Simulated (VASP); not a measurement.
A run of VASP 6.6.1:

INCAR

```
  PREC = Accurate
  ENCUT = 600
  EDIFF = 1E-6
  ISMEAR = 0
  SIGMA = 0.2
  LREAL = False
  LASPH = True
  NELM = 120
  ALGO = Normal
  ISIF = 2
  LWAVE = False
  LCHARG = False
  GGA = PE
  NBANDS = 28
  GGA_COMPAT = False
```

Contents of KPOINTS:

```
Automatic mesh
0
Gamma
  5 5 3
```

POSCAR

```
Sn2C3
1.0
    3.3613754572      0.0000000000      0.0000000000
    0.0000000000      3.3613754572      0.0000000000
    0.0000000000      0.0000000000      5.9932662277
Sn C
2 3
Direct
    0.5000000000      0.0000000000      0.2708413561
    0.0000000000      0.5000000000      0.7291586439
    0.0000000000      0.0000000000      0.0000000000
    0.5000000000      0.0000000000      0.6641385595
    0.0000000000      0.5000000000      0.3358614405
```

Potentials or basis: VASP PAW PBE potentials, release 64 (Sn_d, C).

Launch:

```console
$ cat potpaw_PBE.64/Sn_d/POTCAR potpaw_PBE.64/C/POTCAR > POTCAR
$ mpirun -np 1 vasp_std > vasp.out
```

Hardware: 1 thread of Intel Xeon 8481C (shared host).

Question: Estimate the wall time of this run.

Answer: Run time: 26 s on 1 thread of Intel Xeon 8481C, with other jobs on the host, peak memory 0.2 GiB. Counts: scf iterations 14, k points 12.
